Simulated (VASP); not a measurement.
Set up this calculation in VASP 6.6.1, as the native input.

- Task: single point
- Functional: PBE
- Potentials or basis: VASP PAW PBE potentials, release 64 (Si, S, Se)
- Cutoff: 400 eV
- k mesh: 6 × 6 × 1
- Occupations: fermi-dirac, width 0.02 eV
- Spin: no spin polarisation
- Dipole correction: yes
- Further INCAR settings: ALGO = Normal; EDIFF = 1e-06; NBANDS = 15; NELMDL = -8

The structure of SiSeS lies in POSCAR:

```
SiSeS
1.0
    3.3346699390      0.0000000000      0.0000000000
   -1.6673349695      2.8879088804      0.0000000000
    0.0000000000      0.0000000000     29.5719780424
Si S Se
1 1 1
Direct
    0.3333333333      0.6666666667      0.3061146318
    0.6666666667      0.3333333333      0.3544136473
    0.6666666667      0.3333333333      0.2524982341
```

The input as run:

INCAR

```
  PREC = Accurate
  ENCUT = 400
  EDIFF = 1E-6
  ISMEAR = -1
  SIGMA = 0.02
  LREAL = F
  LASPH = T
  NELM = 120
  ALGO = Normal
  ISIF = 2
  LWAVE = F
  LCHARG = F
  LDIPOL = T
  IDIPOL = 3
  DIPOL = 0.5 0.5 0.304
  GGA = PE
  NBANDS = 15
  GGA_COMPAT = F
  NELMDL = -8
```

KPOINTS

```
regular mesh
0
Gamma
  6 6 1
```

Potentials or basis: VASP PAW PBE potentials, release 64 (Si, S, Se).

The run is started by

```sh
$ cat potpaw_PBE.64/Si/POTCAR potpaw_PBE.64/S/POTCAR potpaw_PBE.64/Se/POTCAR > POTCAR
$ mpirun -np 1 vasp_std > vasp.out
```

Results of the run:

```json
{
 "Largest force": "0.636 eV/Å",
 "Band gap on the k mesh": "zero (bands 8 and 9 overlap by 0.48 eV)"
}
```

Caveat: the k points lie up to 0.36 Å⁻¹ apart.

Run time: 52 s on 1 thread of Intel(R) Xeon(R) Processor (Emerald Rapids), with other jobs on the host, peak memory 0.32 GiB.
